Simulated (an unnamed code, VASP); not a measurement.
Re in VASP and in the unnamed code

```
Re
1.0
     2.77477    0.00000    0.00000
    -1.38739    2.40302    0.00000
     0.00000    0.00000    4.48588
Re
2
Direct
  0.33333 0.66667 0.25000
  0.66667 0.33333 0.75000
```

Alike in both runs: task electric field gradients; functional PBE; k mesh 14 × 14 × 8; occupations fermi-dirac, width 0.08 eV; no spin polarisation.

```csv
,VASP,unnamed code
version,VASP 6.6.1,unnamed code
potentials or method,"VASP PAW PBE potentials, release 64 (Re)","PAW with the unnamed code's default frozen-core files, scalar-relativistic"
plane-wave cutoff (eV),520,420
valence electrons in the cell,14,30
```

VASP gave:

```
pressure (GPa)                                                : -0.5
traceless stress, the component that is largest in VASP (GPa) : -0.12
size of Vzz on the site where it differs most (V/Å²)          : 69.3
```

Problem. Which values does the unnamed code return?

Solution. Pressure (GPa): 0.0; traceless stress, the component that is largest in VASP (GPa): 0.00; size of Vzz on the site where it differs most (V/Å²): 62.0.

VASP's potentials hold 14 valence electrons a cell and the unnamed code's 30, so a difference there can come from the potentials and not from the codes.

Neither program's run includes spin-orbit coupling.

Time and hardware:

- unnamed code: 21 s of wall time on 1 thread of an Arm Neoverse V1, started by `dft run input.yaml --threads 1 --pin off --max-ram 2048MiB --backend cpu --events-out ev --progress --plain --runs-dir out`.

Each run was timed once on a shared host, so it is rough. A run may also have computed things that aren't shown. The unnamed code was a development build.
